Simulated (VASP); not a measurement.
Here is a VASP 6.6.1 calculation.

File INCAR:

```
PREC = Accurate
ENCUT = 600
EDIFF = 1E-6
ISMEAR = 0
SIGMA = 0.1
LREAL = False
LASPH = True
NELM = 100
ALGO = Fast
ISIF = 3
LWAVE = False
LCHARG = False
GGA = PE
IVDW = 12
IBRION = 2
NSW = 100
EDIFFG = -0.005
KPAR = 4
```

The input KPOINTS:

```
regular mesh
0
Gamma
  10 10 4
```

Contents of POSCAR:

```
SnO
1.0
    2.7125927587     -2.7125925727      0.0000000000
    2.7125927587      2.7125925727      0.0000000000
    0.0000000000      0.0000000000      9.5224445896
Sn O
4 4
Direct
    0.7500039567      0.2499960433      0.8716273898
    0.2499960433      0.7500039567      0.1283726102
    0.7499960433      0.2500039567      0.3716273898
    0.2500039567      0.7499960433      0.6283726102
    0.2499948003      0.2500051997      0.2500000000
    0.7500051997      0.7499948003      0.7500000000
    0.2500051997      0.2499948003      0.7500000000
    0.7499948003      0.7500051997      0.2500000000
```

Potentials or basis: VASP PAW PBE potentials, release 64 (Sn_d, O).

Launch:

```bash
$ cat potpaw_PBE.64/Sn_d/POTCAR potpaw_PBE.64/O/POTCAR > POTCAR
$ mpirun -np 4 vasp_std > vasp.out
```

(1) What does it give for the dispersion energy per atom?

(2) Predict the relaxed volume.

(3) What does it give for the relaxed cell?

Results:

(1) -0.236 eV.

(2) 17.45 Å³/atom.

(3) a = 3.837 Å, b = 3.837 Å, c = 9.481 Å, α = 90.00°, β = 90.00°, γ = 90.00°.

The PBE+D3(BJ) cell relaxation behind this (8 atoms in its input) needed 44 min of wall time on 4 MPI ranks of virtual AMD Turin. The host was shared, so the time is rough.
